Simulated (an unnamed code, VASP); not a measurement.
# Two plane-wave programs on ZrSe2

Contents of INCAR:

```
ALGO     = Normal         # electronic algorithm
DIPOL    = 0.5 0.5 0.286
EDIFF    = 1E-6           # SCF threshold, eV
ENCUT    = 400            # plane-wave cutoff, eV
GGA      = PE             # functional
GGA_COMPAT= F            
IDIPOL   = 3            
ISIF     = 2              # what is computed and relaxed
ISMEAR   = 0              # smearing method
IVDW     = 12             # dispersion correction
LASPH    = T              # aspherical terms in the spheres
LCHARG   = T              # write CHGCAR
LDIPOL   = T            
LELF     = T              # ELF
LREAL    = F              # projectors in reciprocal space
LVACPOTAV= T            
LVHAR    = T            
LWAVE    = F              # write WAVECAR
NBANDS   = 19             # bands
NELM     = 120            # most SCF steps
NELMDL   = -8           
PREC     = Accurate       # precision mode
SIGMA    = 0.1            # smearing width, eV
```

KPOINTS

```
k-points
0
Gamma
  9 9 1
```

File POSCAR:

```
ZrSe2
1.0
    3.8376428611      0.0000000000      0.0000000000
   -1.9188214306      3.3234962084      0.0000000000
    0.0000000000      0.0000000000     21.2756152758
Zr Se
1 2
Direct
    0.0000000000      0.0000000000      0.2864219365
    0.3333333333      0.6666666667      0.3613341261
    0.6666666667      0.3333333333      0.2115097468
```

Input for the unnamed code:

```yaml
crystal:
  lattice:
    - [3.8376428817, 0.0, 0.0]
    - [-1.9188214408, 3.3234962262, 0.0]
    - [0.0, 0.0, 21.2756144334]
  atoms:
    - { symbol: Zr, position: [0.0, 0.0, 0.2864219496] }
    - { symbol: Se, position: [0.3333333333, 0.6666666667, 0.3613341441] }
    - { symbol: Se, position: [0.6666666667, 0.3333333333, 0.2115097552] }
basis:
  ecutwfc: 420
kpoints:
  mp_grid: { grid: [9, 9, 1] }
hamiltonian:
  xc: pbe
  pseudopotentials: { kind: paw, paw: { folder: soft_1 } }
  dispersion: d3bj
scf:
  occupations: { method: gaussian, width: 0.1 }
output:
  forces: true
  eigenvalues: true
efield:
  axis: 3
  dipole_correction: true
  ramp_width: 0.04
```

Alike in both runs: task single point; functional PBE; dispersion D3(BJ); k mesh 9 × 9 × 1; occupations gaussian, width 0.1 eV; no spin polarisation.

```csv
,VASP,unnamed code
version,VASP 6.6.1,unnamed code
potentials or method,"VASP PAW PBE potentials, release 64 (Zr_sv, Se)","scalar-relativistic, plane waves, PAW"
plane-wave cutoff (eV),400,420
valence electrons in the cell,24,44
```

```tsv
	VASP	unnamed code	unnamed code less VASP
gap on the k mesh at the Fermi level (eV)	0.57	0.57	+0.001
least direct gap on the mesh (eV)	1.14	1.14	+0.002
rms of the force components (eV/Å)	0.159	0.167	+0.0073
```

Atom by atom the forces differ by 0.007 eV/Å (rms over components). VASP's potentials hold 24 valence electrons a cell and the unnamed code's 44, so a difference there can come from the potentials and not from the codes.

Run times:

- unnamed code: 8.1 s of wall time on 1 thread of an Arm Neoverse V2, started by `dft run input.yaml --threads 1 --pin off --max-ram 3072MiB --backend cpu --events-out ev --progress --plain --runs-dir out`.

Each time is that of a single run on a shared host, so it is rough. A time includes anything else that the run computed. The unnamed code was a development build.
